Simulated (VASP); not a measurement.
**MgSe (an interface model): single point with PBEsol**

MgSe (an interface model):

```
CELL_PARAMETERS angstrom
4.19800 0.00000 0.00000
-2.09900 3.63557 0.00000
0.00000 0.00000 27.42120
ATOMIC_POSITIONS crystal
Mg 0.00000 0.00000 0.00000
Mg 0.33333 0.66667 0.12500
Mg 0.66667 0.33333 0.25000
Mg 0.00000 0.00000 0.37500
Mg 0.33333 0.66667 0.50000
Mg 0.66667 0.33333 0.62500
Mg 0.00000 0.00000 0.75000
Mg 0.33333 0.66667 0.87500
Se 0.00000 0.00000 0.09375
Se 0.33333 0.66667 0.21875
Se 0.66667 0.33333 0.34375
Se 0.00000 0.00000 0.46875
Se 0.33333 0.66667 0.59375
Se 0.66667 0.33333 0.71875
Se 0.00000 0.00000 0.84375
Se 0.33333 0.66667 0.96875
```

| Quantity | Value |
| --- | --- |
| Program | VASP 6.6.1 |
| Task | single point |
| Functional | PBEsol |
| Potentials or basis | VASP PAW PBE potentials, release 64 (Mg, Se) |
| Cutoff | 520 eV |
| k mesh | 6 × 6 × 1 |
| Occupations | gaussian, width 0.03 eV |
| Spin | no spin polarisation |

| Quantity | Value |
| --- | --- |
| Pressure | 0.0 GPa |
| Largest force | 0.046 eV/Å |
| Band gap on the k mesh | 2.52 eV |

Forces in eV/Å, atoms in the order of the input:
```
Mg   0.000  0.000 -0.019
Mg   0.000  0.000 -0.046
Mg   0.000  0.000 -0.008
Mg   0.000  0.000 -0.008
Mg   0.000  0.000 -0.008
Mg   0.000  0.000 -0.008
Mg   0.000  0.000 -0.009
Mg   0.000  0.000  0.019
Se   0.000  0.000  0.024
Se   0.000  0.000  0.008
Se   0.000  0.000  0.008
Se   0.000  0.000  0.008
Se   0.000  0.000  0.008
Se   0.000  0.000  0.009
Se   0.000  0.000  0.003
Se   0.000  0.000  0.020
```

Stress tensor (GPa, compression positive):
```
 0.03  0.00  0.00
 0.00  0.03  0.00
 0.00  0.00 -0.05
```

Levels at points of the mesh, in eV from the valence-band top:
```
           k point  band 28  band 29  band 30  band 31  band 32  band 33  band 34  band 35  band 36  band 37
(0.00, 0.00, 0.00)    -0.07    -0.07    -0.02     0.00     0.00     2.52     3.27     3.31     4.03     4.09
(0.50, 0.00, 0.00)    -0.66    -0.53    -0.51    -0.49    -0.38     3.37     3.58     3.98     4.11     4.22
```

Wall time 2.9 min on 1 thread of Intel Xeon 8481C, on a shared host, peak memory 0.53 GiB.

Caveat: the PAW data sets were made with another functional, which shifts forces and pressure a little.
